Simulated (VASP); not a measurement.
# SiO2 (I-42d) in VASP: a series of runs

Runs on SiO2. Level: r2SCAN. Tasks: single point.

Everything below comes from runs of VASP 6.6.1. Logs are shortened: lines on timing, memory, paths and dates and some standing lists are left out, and cuts for length are marked.

**1. The cell of the first run**

Symmetry: I-42d, No. 122, tetragonal system. The conventional cell has a = 4.748 Å, b = 4.748 Å, c = 7.488 Å, α = 90.00°, β = 90.00°, γ = 90.00°. Si (site symmetry -4) has 4 O at 1.62 Å within 2.2 Å. O (site symmetry 2) has 2 Si at 1.62 Å within 2.2 Å.

**2. Single point, r2SCAN**

Contents of POSCAR:

```
SiO2
1.0
    5.0288930000      0.0000000000      0.0000000000
    0.5459076097      4.9991749006      0.0000000000
   -2.7874003999     -2.4995875355      3.3574135832
Si O
2 4
Direct
    0.0000000000      0.0000000000      0.0000000000
    0.7500000000      0.2500000000      0.5000000000
    0.9983800000      0.6250000000      0.8733800000
    0.3750000000      0.2483800000      0.3733800000
    0.7516200000      0.1250000000      0.1266200000
    0.8750000000      0.0016200000      0.6266200000
```

Contents of INCAR.step1:

```
ALGO = Normal ; EDIFF = 1E-5
ENCUT = 660 ; GGA = PE
GGA_COMPAT = False ; ISMEAR = 0
LASPH = True ; LCHARG = False
LREAL = False ; LWAVE = True
NBANDS = 25 ; NELM = 120
PREC = Accurate ; SIGMA = 0.01
```

Contents of INCAR.step2:

```
ALGO = Normal ; EDIFF = 1E-6
ENCUT = 660 ; GGA_COMPAT = False
ISIF = 2 ; ISMEAR = 0
ISTART = 1 ; LASPH = True
LCHARG = True ; LELF = True
LMIXTAU = True ; LREAL = False
LVHAR = True ; LWAVE = False
METAGGA = R2SCAN ; NBANDS = 25
NELM = 120 ; PREC = Accurate
SIGMA = 0.01
```

Contents of KPOINTS:

```
k-points
0
Gamma
  3 3 3
```

Potentials or basis: VASP PAW PBE potentials, release 64 (Si, O).

Command:

```sh
$ cat potpaw_PBE.64/Si/POTCAR potpaw_PBE.64/O/POTCAR > POTCAR
$ cp INCAR.step1 INCAR
$ mpirun -np 1 vasp_std > vasp.out
$ cp INCAR.step2 INCAR
$ mpirun -np 1 vasp_std > vasp.out
```

OUTCAR:

```text
EDIFF = 1E-6
   ENCUT = 660
   ISIF = 2
   ISMEAR = 0
   ISTART = 1
   LASPH = True
   LREAL = False
   METAGGA = R2SCAN
   NELM = 120
   PREC = Accurate

 ion  position               nearest neighbor table
   1  0.000  0.000  0.000-   4 1.62   3 1.62   6 1.62   5 1.62   2 3.02   2 3.02   2 3.02   2 3.02

   2  0.750  0.250  0.500-   3 1.62   4 1.62   5 1.62   6 1.62   1 3.02   1 3.02   1 3.02   1 3.02

   3  0.998  0.625  0.873-   2 1.62   1 1.62
   4  0.375  0.248  0.373-   1 1.62   2 1.62
   5  0.752  0.125  0.127-   2 1.62   1 1.62
   6  0.875  0.002  0.627-   1 1.62   2 1.62

  LATTYP: Found a body centered tetragonal cell.
 ALAT       =     4.7480999245
 C/A-ratio  =     1.5770520043

  Lattice vectors:

 A1 = (   5.0288930000,   0.0000000000,   0.0000000000)
 A2 = (   0.5459076097,   4.9991749006,   0.0000000000)
 A3 = (  -2.7874003999,  -2.4995875355,   3.3574135832)

Analysis of symmetry for initial positions (statically):
=====================================================================
 Subroutine PRICEL returns:
 Original cell was already a primitive cell.

 Routine SETGRP: Setting up the symmetry group for a
 body centered tetragonal supercell.

 Subroutine GETGRP returns: Found  8 space group operations
 (whereof  4 operations were pure point group operations)
 out of a pool of 16 trial point group operations.

The static configuration has the point symmetry S_4 .
 The point group associated with its full space group is D_2d.

Analysis of symmetry for dynamics (positions and initial velocities):
=====================================================================
 Subroutine PRICEL returns:
 Original cell was already a primitive cell.

 Routine SETGRP: Setting up the symmetry group for a
 body centered tetragonal supercell.

 Subroutine GETGRP returns: Found  8 space group operations
 (whereof  4 operations were pure point group operations)
 out of a pool of 16 trial point group operations.

The dynamic configuration has the point symmetry S_4 .
 The point group associated with its full space group is D_2d.

 Subroutine INISYM returns: Found  8 space group operations
 (whereof  4 operations are pure point group operations),
 and found     1 'primitive' translations

----------------------------------------------------------------------------------------

                                     Primitive cell

  volume of cell :      84.4064

  direct lattice vectors                    reciprocal lattice vectors
     5.028893000  0.000000000  0.000000000     0.198850920 -0.021714429  0.148924166
     0.545907610  4.999174901  0.000000000     0.000000000  0.200033009  0.148924166
    -2.787400400 -2.499587535  3.357413583     0.000000000  0.000000000  0.297848321

  length of vectors
     5.028893000  5.028893000  5.028893000     0.249382461  0.249382461  0.297848321

  position of ions in fractional coordinates (direct lattice)
     0.000000000  0.000000000  0.000000000
     0.750000000  0.250000000  0.500000000
     0.998380000  0.625000000  0.873380000
     0.375000000  0.248380000  0.373380000
     0.751620000  0.125000000  0.126620000
     0.875000000  0.001620000  0.626620000

  ion indices of the primitive-cell ions
   primitive index   ion index
                 1           1
                 2           2
                 3           3
                 4           4
                 5           5
                 6           6

----------------------------------------------------------------------------------------

 KPOINTS: k-points

Automatic generation of k-mesh.
 Grid dimensions read from file:
 generate k-points for:    3    3    3

 Generating k-lattice:

  Cartesian coordinates                     Fractional coordinates (reciprocal lattice)
     0.066283640 -0.007238143  0.049641389     0.333333333 -0.000000000  0.000000000
     0.000000000  0.066677670  0.049641389     0.000000000  0.333333333  0.000000000
     0.000000000  0.000000000  0.099282774     0.000000000  0.000000000  0.333333333

  Length of vectors
     0.083127487  0.083127487  0.099282774

  Shift w.r.t. Gamma in fractional coordinates (k-lattice)
     0.000000000  0.000000000  0.000000000

 Subroutine IBZKPT returns following result:
 ===========================================

 Found      6 irreducible k-points:

 Following reciprocal coordinates:
            Coordinates               Weight
  0.000000  0.000000  0.000000      1.000000
  0.333333 -0.000000  0.000000      8.000000
  0.333333  0.333333 -0.000000      8.000000
 -0.333333  0.333333  0.000000      4.000000
 -0.333333  0.333333  0.333333      4.000000
 -0.333333 -0.333333  0.333333      2.000000
   k-points           NKPTS =      6   k-points in BZ     NKDIM =      6   number of bands    NBANDS=     25
   number of dos      NEDOS =    301   number of ions     NIONS =      6
   total plane-waves  NPLWV =  74088
   dimension x,y,z NGX =    42 NGY =   42 NGZ =   42
   dimension x,y,z NGXF=    84 NGYF=   84 NGZF=   84
   ions per type =               2   4
   NGX,Y,Z   is equivalent  to a cutoff of  13.88, 13.88, 13.88 a.u.
   NGXF,Y,Z  is equivalent  to a cutoff of  27.77, 27.77, 27.77 a.u.
 SYSTEM =  unknown system
   PREC   = accura    normal or accurate (medium, high low for compatibility)
   ISTART =      1    job   : 0-new  1-cont  2-samecut
   ICHARG =      0    charge: 1-file 2-atom 10-const
   ISPIN  =      1    spin polarized calculation?
   LNONCOLLINEAR =      F non collinear calculations
   LSORBIT =      F    spin-orbit coupling
   LASPH  =      T    aspherical Exc in radial PAW
   ENCUT  =  660.0 eV  48.51 Ry    6.96 a.u.  10.53 10.53 10.53*2*pi/ulx,y,z
   NELM   =    120;   NELMIN=  2; NELMDL=  0     # of ELM steps
   EDIFF  = 0.1E-05   stopping-criterion for ELM
   LREAL  =      F    real-space projection
   EDIFFG = 0.1E-04   stopping-criterion for IOM
   NSW    =      0    number of steps for IOM
   IBRION =     -1    ionic relax: 0-MD 1-quasi-New 2-CG
   NFREE  =      0    steps in history (QN), initial steepest desc. (CG)
   ISIF   =      2    stress and relaxation
   ISYM   =      2    0-nonsym 1-usesym 2-fastsym
   POTIM  = 0.5000    time-step for ionic-motion
   TEBEG  =    0.0;   TEEND  =   0.0 temperature during run
   PSTRESS=    0.0 pullay stress
   NELECT =      32.0000    total number of electrons
   NUPDOWN=      -1.0000    fix difference up-down
   EMIN   =  10.00;   EMAX   =-10.00  energy-range for DOS
   EFERMI =   0.00;   METHOD = LEGACY
   ISMEAR =     0;   SIGMA  =   0.01  broadening in eV -4-tet -1-fermi 0-gaus
   EFERMI_NEDOS =   21; number of points for ismear=-14 and -15
   IALGO  =     38    algorithm
   IMIX   =      4    mixing-type and parameters
     AMIX     =   0.40;   BMIX     =  1.00
     AMIX_MAG =   1.60;   BMIX_MAG =  1.00
  volume/ion in A,a.u.               =      14.07        94.93
  Fermi-wavevector in a.u.,A,eV,Ry     =   1.184858  2.239057 19.101062  1.403888
  Thomas-Fermi vector in A             =   2.321064
   LORBIT       =      0    0 simple, 1 ext, 2 COOP (PROOUT), +10 PAW based schemes
   METAGGA = R2SCAN    functional components
   LHFCALC =     F    Hartree Fock is set to
   AEXX    =    0.0000 exact exchange contribution
   IVDW    =     0    specifies the selected vdW correction
   LEPSILON=     F    determine dielectric tensor
   LRPA    =     F    only Hartree local field effects (RPA)
 non-spin polarized calculation
 Gauss-broadening in eV      SIGMA  =   0.01
  energy-cutoff  :      660.00
  volume of cell :       84.41
 maximum number of plane-waves:      3275
 NGX is ok and might be reduce to    42

 number of electron      32.0000000 magnetization

 Free energy of the ion-electron system (eV)
  ---------------------------------------------------
  ext. energy  EPLUGINS =         0.00000000
  ---------------------------------------------------
  free energy    TOTEN  =       -59.56185775 eV

  energy without entropy =      -59.56185775  energy(sigma->0) =      -59.56185775

 E-fermi :  -0.5186     XC(G=0):  -8.9980

 val. band max:       -0.5844635400   @ k =   0.0000   0.0000   0.0000
 cond. band min:       6.1131759256   @ k =   0.0000   0.0000   0.0000
 fundamental gap:      6.6976394656
 Fermi energy:        -0.5185648712

 k-point     1 :       0.0000    0.0000    0.0000
  band No.  band energies     occupation
      1     -20.6654      2.00000
      2     -18.5887      2.00000
      3     -18.5682      2.00000
      4     -18.5682      2.00000
      5      -9.4526      2.00000
      6      -5.9288      2.00000
[... 17 lines left out ...]
     24      14.0055      0.00000
     25      14.2703      0.00000

 k-point     2 :       0.3333   -0.0000    0.0000
  band No.  band energies     occupation
      1     -20.3588      2.00000
      2     -19.0229      2.00000
      3     -18.6077      2.00000
      4     -18.5778      2.00000
      5      -8.8178      2.00000
      6      -6.2650      2.00000
[... 17 lines left out ...]
     24      13.4109      0.00000
     25      14.5872      0.00000

 k-point     3 :       0.3333    0.3333   -0.0000
  band No.  band energies     occupation
      1     -19.9664      2.00000
      2     -19.4627      2.00000
      3     -18.6306      2.00000
      4     -18.6206      2.00000
      5      -8.0748      2.00000
      6      -7.0800      2.00000
[... 17 lines left out ...]
     24      13.3742      0.00000
     25      14.1028      0.00000

 k-point     4 :      -0.3333    0.3333    0.0000
  band No.  band energies     occupation
      1     -20.2052      2.00000
      2     -19.1740      2.00000
      3     -18.6250      2.00000
      4     -18.6181      2.00000
      5      -8.5369      2.00000
      6      -6.8101      2.00000
[... 17 lines left out ...]
     24      12.7610      0.00000
     25      13.6557      0.00000

 k-point     5 :      -0.3333    0.3333    0.3333
  band No.  band energies     occupation
      1     -19.9736      2.00000
      2     -19.4881      2.00000
      3     -18.6356      2.00000
      4     -18.5861      2.00000
      5      -8.0000      2.00000
      6      -6.9669      2.00000
[... 17 lines left out ...]
     24      13.6001      0.00000
     25      14.4734      0.00000

 k-point     6 :      -0.3333   -0.3333    0.3333
  band No.  band energies     occupation
      1     -20.2306      2.00000
      2     -19.2132      2.00000
      3     -18.5921      2.00000
      4     -18.5921      2.00000
      5      -8.4166      2.00000
      6      -6.5104      2.00000
[... 17 lines left out ...]
     24      13.8670      0.00000
     25      14.3216      0.00000

------------------------ aborting loop because EDIFF is reached ----------------------------------------

  FORCE on cell =-STRESS in cart. coord.  units (eV):
  Direction    XX          YY          ZZ          XY          YZ          ZX
  --------------------------------------------------------------------------------------
  -------------------------------------------------------------------------------------
  Total       -0.9565097     -0.8444817     -0.3844954     -0.5129510      0.0000000      0.0000000
  in kB      -18.1561767    -16.0296948     -7.2983751     -9.7366794      0.0000002      0.0000002
  external PRESSURE =     -13.8280822 kB  Pullay stress =       0.0000000 kB

 VOLUME and BASIS-vectors are now :
 -----------------------------------------------------------------------------
  energy-cutoff  :      660.00
  volume of cell :       84.41
      direct lattice vectors                 reciprocal lattice vectors
     5.028893000  0.000000000  0.000000000     0.198850920 -0.021714429  0.148924166
     0.545907610  4.999174901  0.000000000     0.000000000  0.200033009  0.148924166
    -2.787400400 -2.499587535  3.357413583     0.000000000  0.000000000  0.297848321

 POSITION                                       TOTAL-FORCE (eV/Angst)
 -----------------------------------------------------------------------------------
      0.00000      0.00000      0.00000        -0.000000     -0.000000      0.000000
      2.51445     -0.00000      1.67871        -0.000000     -0.000000      0.000000
      2.92748      0.94139      2.93230        -0.092498      0.103149     -0.138548
      0.98067      0.30840      1.25359         0.092498     -0.103149     -0.138548
      3.49511      0.30840      0.42512         0.092498     -0.103149      0.138548
      2.65452     -1.55819      2.10382        -0.092498      0.103149      0.138548
 -----------------------------------------------------------------------------------
    total drift:                                0.000010      0.000009      0.000013

  FREE ENERGIE OF THE ION-ELECTRON SYSTEM (eV)
  ---------------------------------------------------
  free  energy   TOTEN  =       -59.5618577539 eV

  energy  without entropy=      -59.5618577539  energy(sigma->0) =      -59.56185775
```

It took 2.2 min on 1 thread of Intel Xeon (Emerald Rapids), shared host; peak memory 0.27 GiB.

What came out:

- Free energy: -59.5619 eV
- Pressure: -1.4 GPa
- Largest force: 0.196 eV/Å
- Band gap on the k mesh: 6.70 eV

Forces on the atoms (eV/Å):
```
Si   0.000  0.000  0.000
Si   0.000  0.000  0.000
O   -0.092  0.103 -0.139
O    0.092 -0.103 -0.139
O    0.092 -0.103  0.139
O   -0.092  0.103  0.139
```

Levels at points of the mesh, in eV from the valence-band top:
| k point | band 14 | band 15 | band 16 | band 17 | band 18 | band 19 |
| --- | --- | --- | --- | --- | --- | --- |
| (0.00, 0.00, 0.00) | -1.04 | 0.00 | 0.00 | 6.70 | 9.52 | 12.32 |

Caveat: the k points lie up to 0.52 Å⁻¹ apart; the PAW data sets were made with another functional, which shifts forces and pressure a little. r2SCAN opens gaps a little over a GGA but as a rule still falls short of measured ones.

**3. Single point, r2SCAN**

POSCAR is that of step 2.

Contents of INCAR.step1:

```
SYSTEM = SiO2
PREC = Accurate
ENCUT = 660
ISMEAR = 0
SIGMA = 0.01
LREAL = .FALSE.
LASPH = .TRUE.
NELM = 120
NBANDS = 25
GGA = PE
ALGO = Normal
EDIFF = 1E-5
LWAVE = .TRUE.
LCHARG = .FALSE.
GGA_COMPAT = .FALSE.
```

Contents of INCAR.step2:

```
SYSTEM = SiO2
PREC = Accurate
ENCUT = 660
EDIFF = 1E-6
ISMEAR = 0
SIGMA = 0.01
LREAL = .FALSE.
LASPH = .TRUE.
NELM = 120
ALGO = Normal
ISIF = 2
LWAVE = .FALSE.
LCHARG = .FALSE.
METAGGA = R2SCAN
LMIXTAU = .TRUE.
NBANDS = 25
ISTART = 1
GGA_COMPAT = .FALSE.
```

Contents of KPOINTS:

```
regular mesh
0
G
  5 5 5
  0 0 0
```

Potentials or basis: VASP PAW PBE potentials, release 64 (Si, O).

Command:

```sh
$ cat potpaw_PBE.64/Si/POTCAR potpaw_PBE.64/O/POTCAR > POTCAR
$ cp INCAR.step1 INCAR
$ mpirun -np 1 vasp_std > vasp.out
$ cp INCAR.step2 INCAR
$ mpirun -np 1 vasp_std > vasp.out
```

Run time: 4.9 min. Hardware: 1 thread of Intel Xeon 8481C, shared host; peak memory 0.3 GiB.

It converged, with:

- Free energy: -59.5622 eV
- Pressure: -1.4 GPa
- Largest force: 0.196 eV/Å
- Band gap on the k mesh: 6.70 eV

Forces on the atoms (eV/Å):
```
Si   0.000  0.000  0.000
Si   0.000  0.000  0.000
O   -0.093  0.103 -0.139
O    0.093 -0.103 -0.139
O    0.093 -0.103  0.139
O   -0.093  0.103  0.139
```

Stress tensor (GPa, compression positive):
```
-1.81 -0.97  0.00
-0.97 -1.60  0.00
 0.00  0.00 -0.73
```

Levels at points of the mesh, in eV from the valence-band top:
```csv
k point,band 12,band 13,band 14,band 15,band 16,band 17,band 18,band 19,band 20,band 21
"(0.00, 0.00, 0.00)",-1.37,-1.35,-1.04,0.00,0.00,6.70,9.52,12.32,12.32,12.38
```

Caveat: the PAW data sets were made with another functional, which shifts forces and pressure a little.

**4. Single point, r2SCAN**

POSCAR is that of step 3.

Contents of INCAR.step1:

```
ALGO = Normal
EDIFF = 1E-5
ENCUT = 660
GGA = PE
GGA_COMPAT = F
ISMEAR = 0
LASPH = T
LCHARG = F
LREAL = F
LWAVE = T
NBANDS = 25
NELM = 120
PREC = Accurate
SIGMA = 0.01
```

Contents of INCAR.step2:

```
ALGO = Normal
EDIFF = 1E-6
ENCUT = 660
GGA_COMPAT = F
ISIF = 2
ISMEAR = 0
ISTART = 1
LASPH = T
LCHARG = F
LMIXTAU = T
LREAL = F
LWAVE = F
METAGGA = R2SCAN
NBANDS = 25
NELM = 120
PREC = Accurate
SIGMA = 0.01
```

Contents of KPOINTS:

```
k-points
0
Gamma
  4 4 4
```

Command:

```sh
$ cat potpaw_PBE.64/Si/POTCAR potpaw_PBE.64/O/POTCAR > POTCAR
$ cp INCAR.step1 INCAR
$ mpirun -np 1 vasp_std > vasp.out
$ cp INCAR.step2 INCAR
$ mpirun -np 1 vasp_std > vasp.out
```

Run time: 2.4 min. Hardware: 1 thread of Intel Xeon 8481C, shared host; peak memory 0.28 GiB.

The run converged. Its results:

```yaml
Free_energy: -59.5621 eV
Pressure: -1.4 GPa
Largest_force: 0.196 eV/Å
Band_gap_on_the_k_mesh: 6.70 eV
```

Forces in eV/Å, atoms in the order of the input:
```
Si   0.000  0.000  0.000
Si   0.000  0.000  0.000
O   -0.093  0.103 -0.139
O    0.093 -0.103 -0.139
O    0.093 -0.103  0.139
O   -0.093  0.103  0.139
```

Stress tensor (GPa, compression positive):
```
-1.81 -0.97  0.00
-0.97 -1.60  0.00
 0.00  0.00 -0.73
```

Levels at points of the mesh, in eV from the valence-band top:
| k point | band 13 | band 14 | band 15 | band 16 | band 17 | band 18 | band 19 | band 20 |
| --- | --- | --- | --- | --- | --- | --- | --- | --- |
| (0.00, 0.00, 0.00) | -1.35 | -1.04 | 0.00 | 0.00 | 6.70 | 9.52 | 12.32 | 12.32 |
| (0.50, 0.00, 0.00) | -1.29 | -0.69 | -0.29 | -0.18 | 9.23 | 9.93 | 10.86 | 11.13 |
| (0.50, 0.50, 0.00) | -0.75 | -0.75 | -0.24 | -0.24 | 10.27 | 10.27 | 11.12 | 11.12 |
| (0.50, 0.50, 0.50) | -1.52 | -1.52 | -0.11 | -0.11 | 9.77 | 9.77 | 10.55 | 10.55 |

Caveat: the PAW data sets were made with another functional, which shifts forces and pressure a little. r2SCAN opens gaps a little over a GGA but as a rule still falls short of measured ones.

**5. Summary**

```csv
k mesh,gap on the mesh (eV),pressure (GPa),largest force (eV/Å)
3 × 3 × 3,6.70,-1.4,0.20
5 × 5 × 5,6.70,-1.4,0.20
4 × 4 × 4,6.70,-1.4,0.20
```

Alike in all rows: task single point; level r2SCAN; potentials or basis VASP PAW PBE potentials, release 64 (Si, O); no spin polarisation; cell as given; cutoff (eV) 660; smearing gaussian 0.01 eV.

Caveats: some runs use coarse meshes; the PAW data sets were made with another functional, which shifts forces and pressure a little.

Total energies depend on the potentials used, so only differences within one code and one set of settings carry meaning.
